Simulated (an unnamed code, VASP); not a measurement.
Two plane-wave programs on HfO2

The input POSCAR:

```
HfO2
1.0
    5.0318134715      0.0000000000      0.0000000000
    0.0000000000      5.0318134715      0.0000000000
    0.0000000000      0.0000000000      3.3488104102
Hf O
2 4
Direct
    0.0000000000      0.0000000000      0.0000000000
    0.5000000000      0.5000000000      0.5000000000
    0.3083794907      0.3083794907      0.0000000000
    0.1916205093      0.8083794907      0.5000000000
    0.8083794907      0.1916205093      0.5000000000
    0.6916205093      0.6916205093      0.0000000000
```

The input INCAR.step1:

```
SYSTEM = HfO2
  PREC = Accurate
  ENCUT = 660
  ISMEAR = 0
  SIGMA = 0.01
  LREAL = .False.
  LASPH = .True.
  NELM = 120
  NBANDS = 31
  GGA = PE
  ALGO = Normal
  EDIFF = 1E-5
  LWAVE = .True.
  LCHARG = .False.
  GGA_COMPAT = .False.
```

Contents of INCAR.step2:

```
SYSTEM = HfO2
  PREC = Accurate
  ENCUT = 660
  EDIFF = 1E-6
  ISMEAR = 0
  SIGMA = 0.01
  LREAL = .False.
  LASPH = .True.
  NELM = 120
  ALGO = Normal
  ISIF = 2
  LWAVE = .False.
  LCHARG = .False.
  METAGGA = R2SCAN
  LMIXTAU = .True.
  NBANDS = 31
  ISTART = 1
  GGA_COMPAT = .False.
```

File KPOINTS:

```
regular mesh
0
Gamma
  6 6 8
  0 0 0
```

Input for the unnamed code:

```yaml
crystal:
  lattice:
    - [5.0318134715, 0.0, 0.0]
    - [0.0, 5.0318134715, 0.0]
    - [0.0, 0.0, 3.3488104102]
  atoms:
    - { symbol: Hf, position: [0.0, 0.0, 0.0] }
    - { symbol: Hf, position: [0.5, 0.5, 0.5] }
    - { symbol: O, position: [0.3083794907, 0.3083794907, 0.0] }
    - { symbol: O, position: [0.1916205093, 0.8083794907, 0.5] }
    - { symbol: O, position: [0.8083794907, 0.1916205093, 0.5] }
    - { symbol: O, position: [0.6916205093, 0.6916205093, 0.0] }
kpoints:
  mp_grid: { grid: [6, 6, 8] }
  band_path:
    path:
      - [0.0, 0.0, 0.0]
      - [0.0, 0.5, 0.0]
      - [0.5, 0.5, 0.0]
      - [0.0, 0.0, 0.5]
      - [0.0, 0.5, 0.5]
      - [0.5, 0.5, 0.5]
    npoints: 1
hamiltonian:
  xc: r2scan
scf:
  occupations: { method: fixed }
  n_extra_bands: 5
output:
  forces: true
  stress: true
  eigenvalues: true
```

Change from the starting cell: hydrostatic strain +4.0%.

Alike in both runs: task single point; functional r2SCAN; k mesh 6 × 6 × 8; no spin polarisation.

```csv
,VASP,unnamed code
version,VASP 6.6.1,unnamed code
potentials or method,"VASP PAW PBE potentials, release 64 (Hf_pv, O)","plane waves, PAW"
plane-wave cutoff (eV),660,500
occupations,"gaussian, width 0.01 eV",fixed
valence electrons in the cell,44,76
```

The unnamed code gave:

| Quantity | Value |
| --- | --- |
| gap on the k mesh at the Fermi level (eV) | 4.22 |
| pressure (GPa) | -21.0 |
| traceless stress, the component that is largest in VASP (GPa) | -3.97 |
| rms of the force components (eV/Å) | 0.001 |

Which values does VASP return?

gap on the k mesh at the Fermi level (eV): 4.16; pressure (GPa): -23.7; traceless stress, the component that is largest in VASP (GPa): -4.60; rms of the force components (eV/Å): 0.027.

VASP's potentials were made for PBE, not for r2SCAN. Atom by atom the forces differ by 0.029 eV/Å (rms over components). VASP's potentials hold 44 valence electrons a cell and the unnamed code's 76, so a difference there can come from the potentials and not from the codes.

Spin-orbit coupling is off throughout.

Run times:

- unnamed code: 9.5 s of wall time on 2 threads of an AMD EPYC 7R13 (Zen 3), started by `dft run input.yaml --threads 2 --pin off --max-ram 20275MiB --backend cpu --events-out ev --progress --plain --runs-dir out`.

Each run was timed once on a shared host, so it is rough. A run may also have computed things that aren't shown. The unnamed code was a development build. These times show the scale of the cost.
